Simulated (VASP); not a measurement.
# SiO2 (I-42d) in VASP: further runs, part 3 of 3

VASP 6.6.1. Earlier steps stand in the parts before.

## Step 6: Single point, PBE

Contents of INCAR:

```
SYSTEM = SiO2
  PREC = Accurate
  ENCUT = 520
  EDIFF = 1E-7
  ISMEAR = 0
  SIGMA = 0.1
  LREAL = .FALSE.
  LASPH = .TRUE.
  NELM = 80
  ALGO = Normal
  ISIF = 2
  LWAVE = .FALSE.
  LCHARG = .FALSE.
  GGA = PE
  NBANDS = 44
```

Contents of KPOINTS:

```
Automatic mesh
0
G
  4 4 2
  0 0 0
```

Contents of POSCAR:

```
SiO2
1.0
    2.5137467048     -2.5137467048     -3.6894593404
    2.5137467048     -2.5137467048      3.6894593404
   -5.0274934096     -5.0274934096      0.0000000000
Si O
4 8
Direct
    0.0000000000      0.0000000000      0.0000000000
    0.5000000000      0.5000000000      0.5000000000
    0.5000000000      1.0000000000      0.7500000000
    1.0000000000      0.5000000000      0.2500000000
    0.4540554653      0.2040554653      0.5790554653
    0.9540554653      0.7040554653      0.0790554653
    0.7959445347      0.0459445347      0.8290554653
    0.2959445347      0.5459445347      0.3290554653
    0.2959445347      0.0459445347      0.9209445347
    0.7959445347      0.5459445347      0.4209445347
    0.4540554653      0.7040554653      0.6709445347
    0.9540554653      0.2040554653      0.1709445347
```

Potentials or basis: VASP PAW PBE potentials, release 64 (Si, O).

On the command line:

```sh
$ cat potpaw_PBE.64/Si/POTCAR potpaw_PBE.64/O/POTCAR > POTCAR
$ mpirun -np 1 vasp_std > vasp.out
```

OUTCAR:

```text
SYSTEM = SiO2
   PREC = Accurate
   ENCUT = 520
   EDIFF = 1E-7
   ISMEAR = 0
   LREAL = .FALSE.
   LASPH = .TRUE.
   NELM = 80
   ISIF = 2
   GGA = PE

 ion  position               nearest neighbor table
   1  0.000  0.000  0.000-   6 1.63   9 1.63   7 1.63  12 1.63   3 3.12   4 3.12   4 3.12   3 3.12

   2  0.500  0.500  0.500-   5 1.63  10 1.63   8 1.63  11 1.63   3 3.12   4 3.12   3 3.12   4 3.12

   3  0.500  0.000  0.750-   7 1.63  11 1.63   9 1.63   5 1.63   1 3.12   2 3.12   2 3.12   1 3.12

   4  0.000  0.500  0.250-   8 1.63  12 1.63  10 1.63   6 1.63   1 3.12   2 3.12   1 3.12   2 3.12

   5  0.454  0.204  0.579-   2 1.63   3 1.63
   6  0.954  0.704  0.079-   1 1.63   4 1.63
   7  0.796  0.046  0.829-   3 1.63   1 1.63
   8  0.296  0.546  0.329-   4 1.63   2 1.63
   9  0.296  0.046  0.921-   1 1.63   3 1.63
  10  0.796  0.546  0.421-   2 1.63   4 1.63
  11  0.454  0.704  0.671-   3 1.63   2 1.63
  12  0.954  0.204  0.171-   4 1.63   1 1.63

  LATTYP: Found a base centered orthorhombic cell.
 ALAT       =     7.1099493646
 B/A-ratio  =     1.0378299904
 C/A-ratio  =     1.0000000000

  Lattice vectors:

 A1 = (   2.5137467048,  -2.5137467048,  -3.6894593404)
 A2 = (   2.5137467048,  -2.5137467048,   3.6894593404)
 A3 = (  -5.0274934096,  -5.0274934096,   0.0000000000)

Analysis of symmetry for initial positions (statically):
=====================================================================
 Subroutine PRICEL returns following result:

  LATTYP: Found a body centered tetragonal cell.
 ALAT       =     5.0274934096
 C/A-ratio  =     1.4677132479

  Lattice vectors:

 A1 = (   2.5137467048,   2.5137467048,   3.6894593404)
 A2 = (  -2.5137467048,  -2.5137467048,   3.6894593404)
 A3 = (   2.5137467048,  -2.5137467048,  -3.6894593404)

   2 primitive cells build up your supercell.

 Routine SETGRP: Setting up the symmetry group for a
 base centered orthorhombic supercell.

 Subroutine GETGRP returns: Found  4 space group operations
 (whereof  2 operations were pure point group operations)
 out of a pool of  8 trial point group operations.

The static configuration has the point symmetry C_2 .
 The point group associated with its full space group is C_2v.

Analysis of symmetry for dynamics (positions and initial velocities):
=====================================================================
 Subroutine PRICEL returns following result:

  LATTYP: Found a body centered tetragonal cell.
 ALAT       =     5.0274934096
 C/A-ratio  =     1.4677132479

  Lattice vectors:

 A1 = (   2.5137467048,   2.5137467048,   3.6894593404)
 A2 = (  -2.5137467048,  -2.5137467048,   3.6894593404)
 A3 = (   2.5137467048,  -2.5137467048,  -3.6894593404)

   2 primitive cells build up your supercell.

 Routine SETGRP: Setting up the symmetry group for a
 base centered orthorhombic supercell.

 Subroutine GETGRP returns: Found  4 space group operations
 (whereof  2 operations were pure point group operations)
 out of a pool of  8 trial point group operations.

[... 77 lines left out ...]
  0.500000  0.250000  0.500000      4.000000
 -0.250000  0.250000  0.500000      2.000000
  0.500000  0.500000  0.500000      1.000000
   k-points           NKPTS =     14   k-points in BZ     NKDIM =     14   number of bands    NBANDS=     44
   number of dos      NEDOS =    301   number of ions     NIONS =     12
   total plane-waves  NPLWV =  86400
   dimension x,y,z NGX =    40 NGY =   40 NGZ =   54
   dimension x,y,z NGXF=    80 NGYF=   80 NGZF=  108
   ions per type =               4   8
   NGX,Y,Z   is equivalent  to a cutoff of  12.98, 12.98, 12.63 a.u.
   NGXF,Y,Z  is equivalent  to a cutoff of  25.96, 25.96, 25.25 a.u.
 SYSTEM =  SiO2
   PREC   = accura    normal or accurate (medium, high low for compatibility)
   ISTART =      0    job   : 0-new  1-cont  2-samecut
   ICHARG =      2    charge: 1-file 2-atom 10-const
   ISPIN  =      1    spin polarized calculation?
   LNONCOLLINEAR =      F non collinear calculations
   LSORBIT =      F    spin-orbit coupling
   LASPH  =      T    aspherical Exc in radial PAW
   ENCUT  =  520.0 eV  38.22 Ry    6.18 a.u.   9.53  9.53 13.22*2*pi/ulx,y,z
   NELM   =     80;   NELMIN=  2; NELMDL= -5     # of ELM steps
   EDIFF  = 0.1E-06   stopping-criterion for ELM
   LREAL  =      F    real-space projection
   EDIFFG = 0.1E-05   stopping-criterion for IOM
   NSW    =      0    number of steps for IOM
   IBRION =     -1    ionic relax: 0-MD 1-quasi-New 2-CG
   NFREE  =      0    steps in history (QN), initial steepest desc. (CG)
   ISIF   =      2    stress and relaxation
   ISYM   =      2    0-nonsym 1-usesym 2-fastsym
   POTIM  = 0.5000    time-step for ionic-motion
   TEBEG  =    0.0;   TEEND  =   0.0 temperature during run
   PSTRESS=    0.0 pullay stress
   NELECT =      64.0000    total number of electrons
   NUPDOWN=      -1.0000    fix difference up-down
   EMIN   =  10.00;   EMAX   =-10.00  energy-range for DOS
   EFERMI =   0.00;   METHOD = LEGACY
   ISMEAR =     0;   SIGMA  =   0.10  broadening in eV -4-tet -1-fermi 0-gaus
   EFERMI_NEDOS =   21; number of points for ismear=-14 and -15
   IALGO  =     38    algorithm
   IMIX   =      4    mixing-type and parameters
     AMIX     =   0.40;   BMIX     =  1.00
     AMIX_MAG =   1.60;   BMIX_MAG =  1.00
  volume/ion in A,a.u.               =      15.54       104.88
  Fermi-wavevector in a.u.,A,eV,Ry     =   1.146136  2.165883 17.872997  1.313628
  Thomas-Fermi vector in A             =   2.282822
   LORBIT       =      0    0 simple, 1 ext, 2 COOP (PROOUT), +10 PAW based schemes
   GGA     = PE    functional components
   LHFCALC =     F    Hartree Fock is set to
   AEXX    =    0.0000 exact exchange contribution
   IVDW    =     0    specifies the selected vdW correction
   LEPSILON=     F    determine dielectric tensor
   LRPA    =     F    only Hartree local field effects (RPA)
 non-spin polarized calculation
 Gauss-broadening in eV      SIGMA  =   0.10
  energy-cutoff  :      520.00
  volume of cell :      186.51
 maximum number of plane-waves:      5036
 NGX is ok and might be reduce to    40
   NGX = 19   NGY = 19   NGZ = 27

 number of electron      63.9999969 magnetization

 Free energy of the ion-electron system (eV)
  ---------------------------------------------------
  ext. energy  EPLUGINS =         0.00000000
  ---------------------------------------------------
  free energy    TOTEN  =       -94.98480142 eV

  energy without entropy =      -94.98480142  energy(sigma->0) =      -94.98480142

 E-fermi :  -0.1409     XC(G=0):  -8.0038

 val. band max:       -0.6424678191   @ k =   0.0000   0.0000   0.0000
 cond. band min:       5.0889452982   @ k =   0.0000   0.0000   0.0000
 fundamental gap:      5.7314131172
 Fermi energy:        -0.1409125101

 k-point     1 :       0.0000    0.0000    0.0000
  band No.  band energies     occupation
      1     -19.7445      2.00000
      2     -18.8710      2.00000
      3     -18.8710      2.00000
      4     -17.7528      2.00000
      5     -17.7528      2.00000
      6     -17.7446      2.00000
[... 647 lines left out ...]
     43      10.1188      0.00000
     44      10.1188      0.00000

------------------------ aborting loop because EDIFF is reached ----------------------------------------

  FORCE on cell =-STRESS in cart. coord.  units (eV):
  Direction    XX          YY          ZZ          XY          YZ          ZX
  --------------------------------------------------------------------------------------
  -------------------------------------------------------------------------------------
  Total        0.1054402      0.1054402      0.1059196      0.0015282      0.0000000      0.0000000
  in kB        0.9057764      0.9057764      0.9098948      0.0131277      0.0000000      0.0000000
  external PRESSURE =       0.9071492 kB  Pullay stress =       0.0000000 kB

 VOLUME and BASIS-vectors are now :
 -----------------------------------------------------------------------------
  energy-cutoff  :      520.00
  volume of cell :      186.51
      direct lattice vectors                 reciprocal lattice vectors
     2.513746705 -2.513746705 -3.689459340     0.099453139 -0.099453139 -0.135521212
     2.513746705 -2.513746705  3.689459340     0.099453139 -0.099453139  0.135521212
    -5.027493410 -5.027493410  0.000000000    -0.099453139 -0.099453139  0.000000000

 POSITION                                       TOTAL-FORCE (eV/Angst)
 -----------------------------------------------------------------------------------
      0.00000      0.00000      0.00000        -0.000000     -0.000000      0.000046
      0.00000     -5.02749      0.00000        -0.000000     -0.000000      0.000046
     -2.51375     -5.02749     -1.84473        -0.000000     -0.000000      0.000046
      0.00000     -2.51375      1.84473        -0.000000     -0.000000      0.000046
     -1.25687     -4.56552     -0.92236        -0.000471     -0.004202     -0.000023
      3.77062     -4.56552     -0.92236        -0.000471     -0.004202     -0.000023
     -2.05178     -6.28437     -2.76709        -0.004202     -0.000471     -0.000023
      0.46197     -3.77062      0.92236        -0.004202     -0.000471     -0.000023
     -3.77062     -5.48947     -0.92236         0.000471      0.004202     -0.000023
      1.25687     -5.48947     -0.92236         0.000471      0.004202     -0.000023
     -0.46197     -6.28437      0.92236         0.004202      0.000471     -0.000023
      2.05178     -3.77062     -2.76709         0.004202      0.000471     -0.000023
 -----------------------------------------------------------------------------------
    total drift:                               -0.000000     -0.000000     -0.000584

  FREE ENERGIE OF THE ION-ELECTRON SYSTEM (eV)
  ---------------------------------------------------
  free  energy   TOTEN  =       -94.9848014207 eV

  energy  without entropy=      -94.9848014207  energy(sigma->0) =      -94.98480142
```

Wall time 54 s (1 thread of Intel Xeon 6975P-C (Granite Rapids), shared host); peak memory 0.3 GiB.

What came out:

* Free energy: -94.9848 eV
* Pressure: 0.1 GPa
* Largest force: 0.004 eV/Å
* Band gap on the k mesh: 5.73 eV

Forces in eV/Å, atoms in the order of the input:
```
Si   0.000  0.000  0.000
Si   0.000  0.000  0.000
Si   0.000  0.000  0.000
Si   0.000  0.000  0.000
O    0.000 -0.004  0.000
O    0.000 -0.004  0.000
O   -0.004  0.000  0.000
O   -0.004  0.000  0.000
O    0.000  0.004  0.000
O    0.000  0.004  0.000
O    0.004  0.000  0.000
O    0.004  0.000  0.000
```

Caveat: the k points lie up to 0.44 Å⁻¹ apart.

## Step 7: Overview

| cell | k mesh | smearing | gap on the mesh (eV) | pressure (GPa) | largest force (eV/Å) |
| --- | --- | --- | --- | --- | --- |
| a = 5.165 Å, angles 120.9, 120.9, 88.4°, 6 atoms | 6 × 6 × 6 | gaussian 0.02 eV | 5.63 | -0.6 | 0.01 |
| a = 5.207 Å, angles 120.6, 120.6, 88.9°, 6 atoms | 6 × 6 × 6 | gaussian 0.02 eV | 5.53 | -1.3 | - |
| a = 5.262 Å, angles 120.3, 120.3, 89.5°, 6 atoms | 6 × 6 × 6 | gaussian 0.02 eV | 5.40 | -2.1 | 0.01 |
| a = 5.123 Å, angles 121.2, 121.2, 87.9°, 6 atoms | 8 × 8 × 8 | gaussian 0.02 eV | 5.73 | 0.1 | - |
| a = 5.123, b = 5.123, c = 7.110 Å, angles 90.0, 90.0, 92.1°, 12 atoms | 4 × 4 × 2 | gaussian 0.1 eV | 5.73 | 0.1 | - |

Alike in all rows: task single point; level PBE; potentials or basis VASP PAW PBE potentials, release 64 (Si, O); no spin polarisation; cutoff (eV) 520.

Caveats: some runs use coarse meshes.

Total energies depend on the potentials used, so only differences within one code and one set of settings carry meaning.
